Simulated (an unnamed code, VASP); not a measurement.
**One calculation of SiSn2, two programs**

```
Si Sn
1.0
     4.29729    0.00000   -0.00651
     0.00000    6.48548    0.00000
    -1.89140    0.00000    5.53523
Si Sn
2 4
Direct
  0.99377 0.81518 0.00370
  0.99377 0.18482 0.00370
  0.57913 0.00000 0.35474
  0.75337 0.50000 0.23364
  0.33938 0.27068 0.70266
  0.33938 0.72932 0.70266
```

Change from the starting cell: the structure that the rattled AlB2 type (P6/mmm, No. 191) fell into.

Alike in both runs: functional PBE; k mesh 10 × 6 × 8; occupations gaussian, width 0.1 eV; no spin polarisation.

The unnamed code relaxed the structure, and its values are those at the end. VASP's run is a single point on that final structure, the one shown.

```csv
,VASP,unnamed code
version,VASP 6.6.1,unnamed code
potentials or method,"VASP PAW PBE potentials, release 64 (Si, Sn_d)","scalar-relativistic, plane waves, PAW"
plane-wave cutoff (eV),520,420
valence electrons in the cell,64,64
```

|  | VASP | unnamed code | unnamed code less VASP |
| --- | --- | --- | --- |
| gap on the k mesh at the Fermi level (eV) | none | none | - |
| pressure (GPa) | 0.0 | 0.0 | +0.04 |

A gap of «none» marks a metal or a gap that the smearing closes.

Run times:

|  | unnamed code | VASP |
| --- | --- | --- |
| wall time | 12 min | not given |
| run on | 1 thread | 1 core |
| processor | Intel Xeon 6975P-C (Granite Rapids) | Intel Xeon 8259CL |
| launch command | `dft run input.yaml --threads 1 --pin off --max-ram 2560MiB --backend cpu --events-out ev --progress --plain --runs-dir out` | `mpirun -np 1 vasp_std > vasp.out` |

Each run was timed once on a host shared with other jobs, which can slow it. The unnamed code's time covers its whole relaxation, of 16 steps. The unnamed code was a development build. These times show the scale of the cost.
